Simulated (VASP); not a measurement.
# Re in VASP: further runs

Aim: see how the results for Re move with the level of theory and the settings. Levels: BLYP, PBE. Tasks: single point.

All numbers are computed with VASP 6.6.1; they aren't measurements. Logs are shortened: lines on timing, memory, paths and dates and some standing lists are left out, and cuts for length are marked.

## Step 1: The cell of the first run

It takes space group P6_3/mmc (No. 194, hexagonal). The conventional cell has a = 2.765 Å, b = 2.765 Å, c = 4.474 Å, α = 90.00°, β = 90.00°, γ = 120.00°. Re (site symmetry -6m2) has 12 Re at 2.75 to 2.77 Å within 3.6 Å.

## Step 2: Single point, BLYP

The input, INCAR:

```
PREC = Accurate ; ENCUT = 600
EDIFF = 1E-6 ; ISMEAR = 0
SIGMA = 0.1 ; LREAL = False
LASPH = True ; NELM = 120
ALGO = Normal ; ISIF = 2
LWAVE = False ; LCHARG = True
GGA = B5 ; ALDAX = 1.0
AGGAX = 1.0 ; AGGAC = 1.0
ALDAC = 0.0 ; LELF = True
LVHAR = True ; ISYM = 0
NBANDS = 14 ; GGA_COMPAT = False
```

The input, KPOINTS:

```
Automatic mesh
0
Gamma
  3 3 2
  0.5 0.5 0
```

The input, POSCAR:

```
Re
1.0
    2.7653363785      0.0000000000      0.0000000000
   -1.3826681893      2.3948515538      0.0000000000
    0.0000000000      0.0000000000      4.4735766300
Re
2
Direct
    0.3333333333      0.6666666667      0.2500000000
    0.6666666667      0.3333333333      0.7500000000
```

Potentials or basis: VASP PAW PBE potentials, release 64 (Re).

On the command line:

```console
cat potpaw_PBE.64/Re/POTCAR > POTCAR
mpirun -np 1 vasp_std > vasp.out
```

OUTCAR:

```text
PREC = Accurate
   ENCUT = 600
   EDIFF = 1E-6
   ISMEAR = 0
   LREAL = False
   LASPH = True
   NELM = 120
   ISIF = 2
   GGA = B5
   ISYM = 0

 ion  position               nearest neighbor table
   1  0.333  0.667  0.250-   2 2.75   2 2.75   2 2.75   2 2.75   2 2.75   2 2.75
   2  0.667  0.333  0.750-   1 2.75   1 2.75   1 2.75   1 2.75   1 2.75   1 2.75

IMPORTANT INFORMATION: All symmetrisations will be switched off!
NOSYMM: (Re-)initialisation of all symmetry stuff for point group C_1.

----------------------------------------------------------------------------------------

                                     Primitive cell

  volume of cell :      29.6266

  direct lattice vectors                    reciprocal lattice vectors
     2.765336378  0.000000000  0.000000000     0.361619660  0.208781208  0.000000000
    -1.382668189  2.394851554  0.000000000     0.000000000  0.417562416  0.000000000
     0.000000000  0.000000000  4.473576630     0.000000000  0.000000000  0.223534787

  length of vectors
     2.765336378  2.765336379  4.473576630     0.417562416  0.417562416  0.223534787

  position of ions in fractional coordinates (direct lattice)
     0.333333333  0.666666667  0.250000000
     0.666666667  0.333333333  0.750000000

  ion indices of the primitive-cell ions
   primitive index   ion index
                 1           1
                 2           2

----------------------------------------------------------------------------------------

 KPOINTS: Automatic mesh

Automatic generation of k-mesh.
 Grid dimensions read from file:
 generate k-points for:    3    3    2

 Generating k-lattice:

  Cartesian coordinates                     Fractional coordinates (reciprocal lattice)
     0.120539887  0.069593736  0.000000000     0.333333333 -0.000000000  0.000000000
     0.000000000  0.139187472  0.000000000     0.000000000  0.333333333  0.000000000
     0.000000000  0.000000000  0.111767394     0.000000000  0.000000000  0.500000000

  Length of vectors
     0.139187472  0.139187472  0.111767394

  Shift w.r.t. Gamma in fractional coordinates (k-lattice)
     0.500000000  0.500000000  0.000000000

 Subroutine IBZKPT returns following result:
 ===========================================

 Found     30 irreducible k-points:

 Following reciprocal coordinates:
            Coordinates               Weight
  0.166667  0.166667  0.000000      2.000000
[... 51 lines left out ...]
   TEBEG  =    0.0;   TEEND  =   0.0 temperature during run
   PSTRESS=    0.0 pullay stress
   NELECT =      14.0000    total number of electrons
   NUPDOWN=      -1.0000    fix difference up-down
   EMIN   =  10.00;   EMAX   =-10.00  energy-range for DOS
   EFERMI =   0.00;   METHOD = LEGACY
   ISMEAR =     0;   SIGMA  =   0.10  broadening in eV -4-tet -1-fermi 0-gaus
   EFERMI_NEDOS =   21; number of points for ismear=-14 and -15
   IALGO  =     38    algorithm
   IMIX   =      4    mixing-type and parameters
     AMIX     =   0.40;   BMIX     =  1.00
     AMIX_MAG =   1.60;   BMIX_MAG =  1.00
  volume/ion in A,a.u.               =      14.81        99.96
  Fermi-wavevector in a.u.,A,eV,Ry     =   1.275138  2.409661 22.122743  1.625976
  Thomas-Fermi vector in A             =   2.407867
   LORBIT       =      0    0 simple, 1 ext, 2 COOP (PROOUT), +10 PAW based schemes
   GGA     = B5    functional components
   LHFCALC =     F    Hartree Fock is set to
   AEXX    =    0.0000 exact exchange contribution
   IVDW    =     0    specifies the selected vdW correction
   LEPSILON=     F    determine dielectric tensor
   LRPA    =     F    only Hartree local field effects (RPA)
 non-spin polarized calculation
 Gauss-broadening in eV      SIGMA  =   0.10
  energy-cutoff  :      600.00
  volume of cell :       29.63
 maximum number of plane-waves:      1007
 NGX is ok and might be reduce to    24

 number of electron      14.0000000 magnetization

 Free energy of the ion-electron system (eV)
  ---------------------------------------------------
  ext. energy  EPLUGINS =         0.00000000
  ---------------------------------------------------
  free energy    TOTEN  =       -21.46952208 eV

  energy without entropy =      -21.45806149  energy(sigma->0) =      -21.46379179

 E-fermi :   8.3937     XC(G=0): -12.9843

 val. band max:        8.3426600559   @ k =  -0.3333   0.1667   0.5000
 cond. band min:       8.5571171277   @ k =  -0.1667   0.1667   0.0000
 fundamental gap:      0.2144570718
 Fermi energy:         8.3937325777

 k-point     1 :       0.1667    0.1667    0.0000
  band No.  band energies     occupation
      1       1.6316      2.00000
      2       3.9764      2.00000
      3       4.6708      2.00000
      4       4.8113      2.00000
      5       6.5842      2.00000
      6       6.6374      2.00000
      7       8.0654      2.00000
      8       8.7158      0.00001
      9       9.9593      0.00000
     10      10.8493      0.00000
     11      12.2325      0.00000
     12      17.7721      0.00000
     13      18.2775      0.00000
     14      23.0334      0.00000
[... 377 lines left out ...]
      1       2.9924      2.00000
      2       2.9924      2.00000
      3       4.9139      2.00000
      4       4.9139      2.00000
      5       6.9037      2.00000
      6       6.9037      2.00000
      7       8.6962      0.00002
      8       8.6962      0.00002
      9      12.2482      0.00000
     10      12.2482      0.00000
     11      14.5080      0.00000
     12      14.5080      0.00000
     13      19.9863      0.00000
     14      19.9864      0.00000

 [... further k-points ...]

------------------------ aborting loop because EDIFF is reached ----------------------------------------

  FORCE on cell =-STRESS in cart. coord.  units (eV):
  Direction    XX          YY          ZZ          XY          YZ          ZX
  --------------------------------------------------------------------------------------
  -------------------------------------------------------------------------------------
  Total        3.2500679      3.2500428      3.4797156     -0.0000138     -0.0000075     -0.0000059
  in kB      175.7606152    175.7592593    188.1797485     -0.0007487     -0.0004034     -0.0003175
  external PRESSURE =     179.8998744 kB  Pullay stress =       0.0000000 kB

 VOLUME and BASIS-vectors are now :
 -----------------------------------------------------------------------------
  energy-cutoff  :      600.00
  volume of cell :       29.63
      direct lattice vectors                 reciprocal lattice vectors
     2.765336378  0.000000000  0.000000000     0.361619660  0.208781208  0.000000000
    -1.382668189  2.394851554  0.000000000     0.000000000  0.417562416  0.000000000
     0.000000000  0.000000000  4.473576630     0.000000000  0.000000000  0.223534787

 POSITION                                       TOTAL-FORCE (eV/Angst)
 -----------------------------------------------------------------------------------
     -0.00000      1.59657      1.11839        -0.000012     -0.000018      0.000027
      1.38267      0.79828      3.35518         0.000012      0.000018     -0.000027
 -----------------------------------------------------------------------------------
    total drift:                                0.000005      0.000039      0.000023

  FREE ENERGIE OF THE ION-ELECTRON SYSTEM (eV)
  ---------------------------------------------------
  free  energy   TOTEN  =       -21.4695220823 eV

  energy  without entropy=      -21.4580614912  energy(sigma->0) =      -21.46379179
```

stdout:

```text
POSCAR found type information on POSCAR Re
 POSCAR found :  1 types and       2 ions
 scaLAPACK will be used
 -----------------------------------------------------------------------------
|                                                                             |
|                                                                             |
|     You enforced a specific xc type in the INCAR file but a different       |
|     I HOPE YOU KNOW WHAT YOU ARE DOING!                                     |
|                                                                             |
 -----------------------------------------------------------------------------

 LDA part: xc-table for (Slater(with rela. corr.)+VWN5), standard interpolation
 POSCAR, INCAR and KPOINTS ok, starting setup
 FFT: planning ... GRIDC
 FFT: planning ... GRID_SOFT
 FFT: planning ... GRID
 WAVECAR not read
 entering main loop
```

Wall time 26 s (1 thread of Intel Xeon Platinum 8259CL at 2.50GHz (Skylake/Cascade Lake), shared host); peak memory 0.15 GiB.

What came out:

- Free energy: -21.4695 eV
- Pressure: 18.0 GPa
- Band gap on the k mesh: zero (bands 7 and 8 overlap by 2.07 eV)

Caveat: the k points lie up to 0.87 Å⁻¹ apart, too coarse for converged energies and pressures of a metal; the PAW data sets were made with another functional, which shifts forces and pressure a little; spin-orbit coupling is left out, which moves the levels of the heavy elements.

## Step 3: Single point, PBE

This run uses another cell than the first one, of 14.63 Å³/atom.

The input, INCAR:

```
PREC     = Accurate       # precision mode
ENCUT    = 600            # plane-wave cutoff, eV
EDIFF    = 1E-6           # SCF threshold, eV
ISMEAR   = 0              # smearing method
SIGMA    = 0.1            # smearing width, eV
LREAL    = F              # projectors in reciprocal space
LASPH    = T              # aspherical terms in the spheres
NELM     = 120            # most SCF steps
ALGO     = Normal         # electronic algorithm
ISIF     = 2              # what is computed and relaxed
LWAVE    = F              # write WAVECAR
LCHARG   = T              # write CHGCAR
GGA      = PE             # functional
LELF     = T              # ELF
LVHAR    = T            
NBANDS   = 14             # bands
GGA_COMPAT= F
```

The input, KPOINTS:

```
regular mesh
0
Gamma
  3 3 2
```

The input, POSCAR:

```
Re
1.0
    2.8159321049     -0.0584521463     -0.0246147225
   -1.4585870961      2.3764512623     -0.0074603275
   -0.0398200552     -0.0369259925      4.4297478739
Re
2
Direct
    0.3333333333      0.6666666667      0.2500000000
    0.6666666667      0.3333333333      0.7500000000
```

Potentials or basis: VASP PAW PBE potentials, release 64 (Re).

On the command line:

```console
cat potpaw_PBE.64/Re/POTCAR > POTCAR
mpirun -np 1 vasp_std > vasp.out
```

It took 8.1 s on 1 thread of Intel Xeon Platinum 8259CL at 2.50GHz (Skylake/Cascade Lake), shared host; peak memory 0.15 GiB.

Results (log left out):

```
Free energy            : -24.0033 eV
Pressure               : 18.4 GPa
Largest force          : 0.613 eV/Å
Band gap on the k mesh : zero (bands 7 and 8 overlap by 1.70 eV)
```

Forces on the atoms (eV/Å):
```
Re   0.508 -0.302  0.162
Re  -0.508  0.302 -0.162
```

Stress tensor (GPa, compression positive):
```
17.28  8.41  3.13
 8.41 20.87  2.69
 3.13  2.69 17.13
```

Levels at points of the mesh, in eV from the Fermi level:
```
           k point  band 4  band 5  band 6  band 7  band 8  band 9  band 10  band 11
(0.00, 0.00, 0.00)   -1.68   -1.37   -1.03   -0.26   -0.09    0.23     0.66     3.12
(0.00, 0.00, 0.50)   -2.47   -2.40   -2.38   -1.25   -1.25    2.21     2.25     2.74
```

Caveat: the k points lie up to 0.88 Å⁻¹ apart, too coarse for converged energies and pressures of a metal; spin-orbit coupling is left out, which moves the levels of the heavy elements.

The gap in the log of VASP goes by the Fermi energy; the results here count the filled bands.